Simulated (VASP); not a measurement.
Set up this calculation in VASP 6.6.1, as the native input.

```
Task                   : single point
Functional             : PBEsol
Dispersion             : D3(BJ)
Potentials or basis    : VASP PAW PBE potentials, release 64 (W_sv, S)
Cutoff                 : 520 eV
k mesh                 : 12 × 12 × 12
Occupations            : gaussian, width 0.05 eV
Spin                   : no spin polarisation
Dipole correction      : no
Further INCAR settings : ALGO = Normal; EDIFF = 1e-06; NBANDS = 20
```

The structure of WS2 lies in POSCAR:

```
WS2
1.0
    1.5790003843      0.9116362969      6.1633300000
   -1.5790003843      0.9116362969      6.1633300000
    0.0000000000     -1.8232725938      6.1633300000
W S
1 2
Direct
   -0.0629589316     -0.0629589316      0.1015803704
    0.7503000000      0.7503000000      0.7503000000
    0.5810000000      0.5810000000      0.5810000000
```

This cell differs from its parent crystal: atom 1 (W) moved by (-0.300, -0.150) A along y and z.

One way to write it, as run:

INCAR

```
SYSTEM = WS2
PREC = Accurate ; ENCUT = 520
EDIFF = 1E-6 ; ISMEAR = 0
SIGMA = 0.05 ; LREAL = .False.
LASPH = .True. ; NELM = 60
ALGO = Normal ; ISIF = 2
LWAVE = .False. ; LCHARG = .False.
GGA = PS ; IVDW = 12
NBANDS = 20
```

KPOINTS

```
Automatic mesh
0
Gamma
  12 12 12
  0 0 0
```

Potentials or basis: VASP PAW PBE potentials, release 64 (W_sv, S).

Run with:

```console
$ cat potpaw_PBE.64/W_sv/POTCAR potpaw_PBE.64/S/POTCAR > POTCAR
$ mpirun -np 1 vasp_std > vasp.out
```

Results of the run:

```json
{
 "Pressure": "5.1 GPa",
 "Largest force": "8.531 eV/Å",
 "Band gap on the k mesh": "0.77 eV (least direct gap 0.81 eV)",
 "Dispersion energy per atom": "-0.384 eV"
}
```

Caveat: the cell differs from its parent crystal (atom 1 (W) moved by (-0.300, -0.150) A along y and z); the stress differs along the axes, from -6 to 11 GPa; the PAW data sets were made with another functional, which shifts forces and pressure a little; spin-orbit coupling is left out, which moves the levels of the heavy elements.

Wall time 19 min on 1 thread of Intel(R) Xeon(R) Platinum 8259CL CPU @ 2.50GHz (Skylake/Cascade Lake), with other jobs on the host, peak memory 0.68 GiB.
